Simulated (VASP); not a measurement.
Write the native input for VASP 6.6.1 that does the following.

| Item | Value |
| --- | --- |
| Task | single point |
| Functional | LDA |
| Potentials or basis | VASP PAW LDA potentials, release 64 (Ga_d, N) |
| Cutoff | 520 eV |
| k mesh | 8 × 6 × 6 |
| Occupations | gaussian, width 0.05 eV |
| Spin | no spin polarisation |
| Dipole correction | no |
| Further INCAR settings | ALGO = Normal; EDIFF = 1e-06; NBANDS = 46 |

The structure of GaN lies in POSCAR:

```
GaN
1.0
   -3.1515767111      0.0000000000      0.0000000000
    0.0000000000      0.0000000000     -5.1382481593
    0.0000000000     -5.4586909876      0.0000000000
Ga N
4 4
Direct
    0.5000000000      0.0040846360      0.1797154473
    0.0000000000     -0.0062400414      0.6536209809
    0.0000000000      0.4937599586      0.3463790191
    0.5000000000      0.5040846360      0.8202845527
    0.5000000000      0.6307583216      0.1685638005
    0.0000000000      0.6355494773      0.6647885655
    0.0000000000      0.1355494773      0.3352114345
    0.5000000000      0.1307583216      0.8314361995
```

This cell differs from its parent crystal: atoms displaced along several vibrational modes.

These files were run (other wordings do the same):

INCAR

```
ALGO = Normal
EDIFF = 1E-6
ENCUT = 520
ISIF = 2
ISMEAR = 0
LASPH = True
LCHARG = False
LREAL = False
LWAVE = False
NBANDS = 46
NELM = 60
PREC = Accurate
SIGMA = 0.05
```

KPOINTS

```
k-points
0
Gamma
  8 6 6
```

Potentials or basis: VASP PAW LDA potentials, release 64 (Ga_d, N).

Run with:

```sh
$ cat potpaw_LDA.64/Ga_d/POTCAR potpaw_LDA.64/N/POTCAR > POTCAR
$ mpirun -np 1 vasp_std > vasp.out
```

Results of the run:

```
Pressure               : 2.4 GPa
Largest force          : 2.413 eV/Å
Band gap on the k mesh : 1.97 eV
```

Caveat: the cell differs from its parent crystal (atoms displaced along several vibrational modes); the stress differs along the axes, from -0 to 7 GPa; forces of over 1 eV/Å act on the atoms, so gaps and moduli don't describe the material at rest.

Wall time 4 min on 1 thread of Intel(R) Xeon(R) Platinum 8259CL CPU @ 2.50GHz (Skylake/Cascade Lake), with other jobs on the host, peak memory 0.33 GiB.
